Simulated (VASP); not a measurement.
A run of VASP 6.6.1 is set up as follows.

File INCAR:

```
SYSTEM = W
PREC = Accurate ; ENCUT = 520
EDIFF = 1E-7 ; ISMEAR = -1
SIGMA = 0.05 ; LREAL = .FALSE.
LASPH = .TRUE. ; NELM = 60
ALGO = Normal ; ISIF = 2
LWAVE = .FALSE. ; LCHARG = .TRUE.
LDIPOL = .TRUE. ; IDIPOL = 3
DIPOL = 0.5 0.5 0.500 ; GGA = CA
LVHAR = .TRUE. ; LVACPOTAV = .TRUE.
NBANDS = 43 ; KPAR = 2
```

The input KPOINTS:

```
regular mesh
0
G
  16 16 1
  0 0 0
```

POSCAR

```
W
1.0
    2.7147070646      0.0000000000      0.0000000000
   -0.9049023548      2.5594503657      0.0000000000
    0.0000000000      0.0000000000     24.8662000000
W
5
Direct
    0.0000000000      0.0000000000      0.3246288339
    0.5000000000      0.5000000000      0.4106519672
    0.0000000000      0.0000000000      0.5000000000
    0.5000000000      0.5000000000      0.5893480340
    0.0000000000      0.0000000000      0.6753711649
```

Potentials or basis: VASP PAW LDA potentials, release 64 (W_sv).

Launch:

```console
$ cat potpaw_LDA.64/W_sv/POTCAR > POTCAR
$ mpirun -np 2 vasp_std > vasp.out
```

(1) Estimate the band gap on the k mesh.

(2) What does it give for the largest force?

Answers

(1) zero (bands 35 and 36 overlap by 2.24 eV).

(2) 0.100 eV/Å.

Caveat: spin-orbit coupling is left out, which moves the levels of the heavy elements.

Run time: the LDA single point behind this (5 atoms in its input) needed 3.9 min on 2 MPI ranks of AMD EPYC 9R45 (Zen 5). The host was shared with other jobs, which can slow a run.
